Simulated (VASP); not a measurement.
# BN (P6_3mc) in VASP: a series of runs

Runs on BN. Level: LDA. Tasks: single point.

All numbers are computed with VASP 6.6.1; they aren't measurements. Logs are shortened: lines on timing, memory, paths and dates and some standing lists are left out, and cuts for length are marked.

### 1 The cell of the first run

Symmetry: P6_3mc, No. 186, hexagonal system. The conventional cell has a = 2.567 Å, b = 2.567 Å, c = 4.035 Å, α = 90.00°, β = 90.00°, γ = 120.00°. B (site symmetry 3m) has 4 N at 1.53 to 1.62 Å within 2.0 Å. N (site symmetry 3m) has 4 B at 1.53 to 1.62 Å within 2.0 Å.

### 2 Single point, LDA

Input file INCAR:

```
  PREC = Accurate
  ENCUT = 600
  EDIFF = 1E-6
  ISMEAR = 0
  SIGMA = 0.05
  LREAL = F
  LASPH = T
  NELM = 120
  ALGO = Normal
  ISIF = 2
  LWAVE = F
  LCHARG = T
  LELF = T
  LVHAR = T
  NBANDS = 16
  GGA_COMPAT = F
```

Input file KPOINTS:

```
Automatic mesh
0
Gamma
  12 12 6
```

Input file POSCAR:

```
BN
1.0
    2.5668493687      0.0000000000      0.0000000000
   -1.2834246844      2.2229567610      0.0000000000
    0.0000000000      0.0000000000      4.0348305227
B N
2 2
Direct
    0.6666666667      0.3333333333      1.0266534510
    0.3333333333      0.6666666667      0.5266534510
    0.6666666667      0.3333333333      0.6252912690
    0.3333333333      0.6666666667      0.1252912690
```

Potentials or basis: VASP PAW LDA potentials, release 64 (B, N).

Run with:

```sh
cat potpaw_LDA.64/B/POTCAR potpaw_LDA.64/N/POTCAR > POTCAR
mpirun -np 1 vasp_std > vasp.out
```

OUTCAR:

```text
PREC = Accurate
   ENCUT = 600
   EDIFF = 1E-6
   ISMEAR = 0
   LREAL = F
   LASPH = T
   NELM = 120
   ISIF = 2

 ion  position               nearest neighbor table
   1  0.667  0.333  0.027-   4 1.53   4 1.53   4 1.53   3 1.62
   2  0.333  0.667  0.527-   3 1.53   3 1.53   3 1.53   4 1.62
   3  0.667  0.333  0.625-   2 1.53   2 1.53   2 1.53   1 1.62
   4  0.333  0.667  0.125-   1 1.53   1 1.53   1 1.53   2 1.62

  LATTYP: Found a hexagonal cell.
 ALAT       =     2.5668493687
 C/A-ratio  =     1.5719000000

  Lattice vectors:

 A1 = (   2.5668493687,   0.0000000000,   0.0000000000)
 A2 = (  -1.2834246844,   2.2229567610,   0.0000000000)
 A3 = (   0.0000000000,   0.0000000000,   4.0348305227)

Analysis of symmetry for initial positions (statically):
=====================================================================
 Subroutine PRICEL returns:
 Original cell was already a primitive cell.

 Routine SETGRP: Setting up the symmetry group for a
 hexagonal supercell.

 Subroutine GETGRP returns: Found 12 space group operations
 (whereof  6 operations were pure point group operations)
 out of a pool of 24 trial point group operations.

The static configuration has the point symmetry C_3v.
 The point group associated with its full space group is C_6v.

Analysis of symmetry for dynamics (positions and initial velocities):
=====================================================================
 Subroutine PRICEL returns:
 Original cell was already a primitive cell.

 Routine SETGRP: Setting up the symmetry group for a
 hexagonal supercell.

 Subroutine GETGRP returns: Found 12 space group operations
 (whereof  6 operations were pure point group operations)
 out of a pool of 24 trial point group operations.

The dynamic configuration has the point symmetry C_3v.
 The point group associated with its full space group is C_6v.

 Subroutine INISYM returns: Found 12 space group operations
 (whereof  6 operations are pure point group operations),
 and found     1 'primitive' translations

----------------------------------------------------------------------------------------

                                     Primitive cell

  volume of cell :      23.0227

  direct lattice vectors                    reciprocal lattice vectors
     2.566849369  0.000000000  0.000000000     0.389582658  0.224925653  0.000000000
    -1.283424684  2.222956761  0.000000000     0.000000000  0.449851305  0.000000000
     0.000000000  0.000000000  4.034830523     0.000000000  0.000000000  0.247841884

  length of vectors
     2.566849369  2.566849369  4.034830523     0.449851305  0.449851305  0.247841884

  position of ions in fractional coordinates (direct lattice)
     0.666666667  0.333333333  0.026653451
     0.333333333  0.666666667  0.526653451
     0.666666667  0.333333333  0.625291269
     0.333333333  0.666666667  0.125291269

  ion indices of the primitive-cell ions
   primitive index   ion index
                 1           1
                 2           2
                 3           3
                 4           4

----------------------------------------------------------------------------------------

 KPOINTS: Automatic mesh

Automatic generation of k-mesh.
 Grid dimensions read from file:
 generate k-points for:   12   12    6

 Generating k-lattice:

  Cartesian coordinates                     Fractional coordinates (reciprocal lattice)
     0.032465222  0.018743804  0.000000000     0.083333333  0.000000000  0.000000000
     0.000000000  0.037487609  0.000000000     0.000000000  0.083333333  0.000000000
     0.000000000  0.000000000  0.041306981     0.000000000  0.000000000  0.166666667

  Length of vectors
     0.037487609  0.037487609  0.041306981

  Shift w.r.t. Gamma in fractional coordinates (k-lattice)
     0.000000000  0.000000000  0.000000000

 Subroutine IBZKPT returns following result:
 ===========================================

 Found     76 irreducible k-points:

 Following reciprocal coordinates:
            Coordinates               Weight
  0.000000  0.000000  0.000000      1.000000
  0.083333  0.000000  0.000000      6.000000
  0.166667  0.000000  0.000000      6.000000
  0.250000  0.000000  0.000000      6.000000
  0.333333  0.000000  0.000000      6.000000
  0.416667  0.000000  0.000000      6.000000
[... 16 lines left out ...]
  0.250000  0.000000  0.166667     12.000000
  0.333333  0.000000  0.166667     12.000000
 [... further k-points ...]
   k-points           NKPTS =     76   k-points in BZ     NKDIM =     76   number of bands    NBANDS=     16
   number of dos      NEDOS =    301   number of ions     NIONS =      4
   total plane-waves  NPLWV =  18432
   dimension x,y,z NGX =    24 NGY =   24 NGZ =   32
   dimension x,y,z NGXF=    48 NGYF=   48 NGZF=   64
   ions per type =               2   2
   NGX,Y,Z   is equivalent  to a cutoff of  15.54, 15.54, 13.18 a.u.
   NGXF,Y,Z  is equivalent  to a cutoff of  31.09, 31.09, 26.37 a.u.
 SYSTEM =  unknown system
   PREC   = accura    normal or accurate (medium, high low for compatibility)
   ISTART =      0    job   : 0-new  1-cont  2-samecut
   ICHARG =      2    charge: 1-file 2-atom 10-const
   ISPIN  =      1    spin polarized calculation?
   LNONCOLLINEAR =      F non collinear calculations
   LSORBIT =      F    spin-orbit coupling
   LASPH  =      T    aspherical Exc in radial PAW
   ENCUT  =  600.0 eV  44.10 Ry    6.64 a.u.   5.13  5.13  8.06*2*pi/ulx,y,z
   NELM   =    120;   NELMIN=  2; NELMDL= -5     # of ELM steps
   EDIFF  = 0.1E-05   stopping-criterion for ELM
   LREAL  =      F    real-space projection
   EDIFFG = 0.1E-04   stopping-criterion for IOM
   NSW    =      0    number of steps for IOM
   IBRION =     -1    ionic relax: 0-MD 1-quasi-New 2-CG
   NFREE  =      0    steps in history (QN), initial steepest desc. (CG)
   ISIF   =      2    stress and relaxation
   ISYM   =      2    0-nonsym 1-usesym 2-fastsym
   POTIM  = 0.5000    time-step for ionic-motion
   TEBEG  =    0.0;   TEEND  =   0.0 temperature during run
   PSTRESS=    0.0 pullay stress
   NELECT =      16.0000    total number of electrons
   NUPDOWN=      -1.0000    fix difference up-down
   EMIN   =  10.00;   EMAX   =-10.00  energy-range for DOS
   EFERMI =   0.00;   METHOD = LEGACY
   ISMEAR =     0;   SIGMA  =   0.05  broadening in eV -4-tet -1-fermi 0-gaus
   EFERMI_NEDOS =   21; number of points for ismear=-14 and -15
   IALGO  =     38    algorithm
   IMIX   =      4    mixing-type and parameters
     AMIX     =   0.40;   BMIX     =  1.00
     AMIX_MAG =   1.60;   BMIX_MAG =  1.00
  volume/ion in A,a.u.               =       5.76        38.84
  Fermi-wavevector in a.u.,A,eV,Ry     =   1.450093  2.740279 28.609928  2.102770
  Thomas-Fermi vector in A             =   2.567745
   LORBIT       =      0    0 simple, 1 ext, 2 COOP (PROOUT), +10 PAW based schemes
   GGA     = CA    functional components
   LHFCALC =     F    Hartree Fock is set to
   AEXX    =    0.0000 exact exchange contribution
   IVDW    =     0    specifies the selected vdW correction
   LEPSILON=     F    determine dielectric tensor
   LRPA    =     F    only Hartree local field effects (RPA)
 non-spin polarized calculation
 Gauss-broadening in eV      SIGMA  =   0.05
  energy-cutoff  :      600.00
  volume of cell :       23.02
 maximum number of plane-waves:       784
 NGX is ok and might be reduce to    24

 number of electron      16.0000001 magnetization

 Free energy of the ion-electron system (eV)
  ---------------------------------------------------
  ext. energy  EPLUGINS =         0.00000000
  ---------------------------------------------------
  free energy    TOTEN  =       -38.38530661 eV

  energy without entropy =      -38.38530661  energy(sigma->0) =      -38.38530661

 E-fermi :   8.9853     XC(G=0): -13.2179

 val. band max:        8.7670899651   @ k =   0.0000   0.0000   0.0000
 cond. band min:      13.9532756424   @ k =   0.5000   0.0000   0.0000
 fundamental gap:      5.1861856773
 Fermi energy:         8.9852752376

 k-point     1 :       0.0000    0.0000    0.0000
  band No.  band energies     occupation
      1     -12.6666      2.00000
      2      -7.7541      2.00000
      3      -2.9861      2.00000
      4       5.0607      2.00000
      5       5.0607      2.00000
      6       7.3742      2.00000
[... 8 lines left out ...]
     15      19.5253      0.00000
     16      24.3595      0.00000

 k-point     2 :       0.0833    0.0000    0.0000
  band No.  band energies     occupation
      1     -12.5186      2.00000
      2      -7.6502      2.00000
      3      -2.8340      2.00000
      4       4.4041      2.00000
      5       4.7754      2.00000
      6       6.8614      2.00000
[... 8 lines left out ...]
     15      19.9932      0.00000
     16      24.1177      0.00000

 k-point     3 :       0.1667    0.0000    0.0000
  band No.  band energies     occupation
      1     -12.0788      2.00000
      2      -7.3574      2.00000
      3      -2.3834      2.00000
      4       2.8241      2.00000
      5       4.1062      2.00000
      6       5.5689      2.00000
[... 8 lines left out ...]
     15      21.2307      0.00000
     16      23.3001      0.00000

 k-point     4 :       0.2500    0.0000    0.0000
  band No.  band energies     occupation
      1     -11.3622      2.00000
      2      -6.9492      2.00000
      3      -1.6571      2.00000
      4       0.9679      2.00000
      5       3.3582      2.00000
      6       3.9280      2.00000
[... 8 lines left out ...]
     15      22.8805      0.00000
     16      22.9306      0.00000
[... 324 lines left out ...]
 k-point    22 :       0.1667    0.0000    0.1667
  band No.  band energies     occupation
      1     -11.8958      2.00000
      2      -8.0453      2.00000
      3      -1.4139      2.00000
      4       2.9976      2.00000
      5       4.2496      2.00000
      6       5.1977      2.00000
[... 8 lines left out ...]
     15      20.9860      0.00000
     16      23.3777      0.00000

 k-point    23 :       0.2500    0.0000    0.1667
  band No.  band energies     occupation
      1     -11.1846      2.00000
      2      -7.5477      2.00000
      3      -0.9332      2.00000
      4       1.2864      2.00000
      5       3.4796      2.00000
      6       3.5089      2.00000
[... 8 lines left out ...]
     15      22.5589      0.00000
     16      23.3189      0.00000

 k-point    24 :       0.3333    0.0000    0.1667
  band No.  band energies     occupation
      1     -10.2383      2.00000
      2      -7.0531      2.00000
      3      -1.2081      2.00000
      4       0.6937      2.00000
      5       1.7753      2.00000
      6       2.8854      2.00000
[... 8 lines left out ...]
     15      24.2012      0.00000
     16      24.2230      0.00000

 [... further k-points ...]

------------------------ aborting loop because EDIFF is reached ----------------------------------------

  FORCE on cell =-STRESS in cart. coord.  units (eV):
  Direction    XX          YY          ZZ          XY          YZ          ZX
  --------------------------------------------------------------------------------------
  -------------------------------------------------------------------------------------
  Total       -1.7848543     -1.7848543      4.7061957      0.0000000      0.0000000      0.0000000
  in kB     -124.2100239   -124.2100239    327.5094780      0.0000000      0.0000000      0.0000000
  external PRESSURE =      26.3631434 kB  Pullay stress =       0.0000000 kB

 VOLUME and BASIS-vectors are now :
 -----------------------------------------------------------------------------
  energy-cutoff  :      600.00
  volume of cell :       23.02
      direct lattice vectors                 reciprocal lattice vectors
     2.566849369  0.000000000  0.000000000     0.389582658  0.224925653  0.000000000
    -1.283424684  2.222956761  0.000000000     0.000000000  0.449851305  0.000000000
     0.000000000  0.000000000  4.034830523     0.000000000  0.000000000  0.247841884

 POSITION                                       TOTAL-FORCE (eV/Angst)
 -----------------------------------------------------------------------------------
      1.28342      0.74099      0.10754        -0.000000      0.000000     -2.228934
     -0.00000      1.48197      2.12496         0.000000     -0.000000     -2.228934
      1.28342      0.74099      2.52294        -0.000000     -0.000000      2.228934
     -0.00000      1.48197      0.50553         0.000000      0.000000      2.228934
 -----------------------------------------------------------------------------------
    total drift:                                0.000000      0.000000      0.000089

  FREE ENERGIE OF THE ION-ELECTRON SYSTEM (eV)
  ---------------------------------------------------
  free  energy   TOTEN  =       -38.3853066053 eV

  energy  without entropy=      -38.3853066053  energy(sigma->0) =      -38.38530661
```

Run time: 29 s. Hardware: 1 thread of Intel Xeon 8481C, shared host; peak memory 0.15 GiB.

What came out:

```yaml
Free_energy: -38.3853 eV
Pressure: 2.6 GPa
Largest_force: 2.229 eV/Å
Band_gap_on_the_k_mesh: 5.19 eV (least direct gap 7.19 eV)
```

Forces in eV/Å, atoms in the order of the input:
```
B    0.000  0.000 -2.229
B    0.000  0.000 -2.229
N    0.000  0.000  2.229
N    0.000  0.000  2.229
```

Caveat: the stress differs along the axes, from -12 to 33 GPa; forces of over 1 eV/Å act on the atoms, so gaps and moduli don't describe the material at rest. A k mesh can miss the band edges.

[end of part 1 of 2]
